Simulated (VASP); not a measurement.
TiSi16 (a cell with a defect), 17 atoms in the cell. The cell holds a defect, 17 atoms: a = 7.679 Å, b = 7.679 Å, c = 7.679 Å, α = 60.00°, β = 60.00°, γ = 60.00°. 

```yaml
Program: VASP 6.6.1
Task: single point
Functional: PBE
Potentials_or_basis: VASP PAW PBE potentials, release 64 (Si, Ti_sv)
Cutoff: 400 eV
k_mesh: 2 × 2 × 2
Occupations: gaussian, width 0.02 eV
Spin: no spin polarisation
Dipole_correction: no
Further_INCAR_settings: ALGO = Normal; EDIFF = 1e-06; NBANDS = 52
```

Potentials or basis: VASP PAW PBE potentials, release 64 (Si, Ti_sv).

Run with:

```bash
$ cat potpaw_PBE.64/Si/POTCAR potpaw_PBE.64/Ti_sv/POTCAR > POTCAR
$ mpirun -np 1 vasp_std > vasp.out
```

Hardware: 1 thread of Intel Xeon 8481C, with other jobs on the host.

Estimate the wall time of this run.

It took 2.1 min on 1 thread of Intel Xeon 8481C, on a shared host, peak memory 0.37 GiB. Counts: scf iterations 16, k points 8.
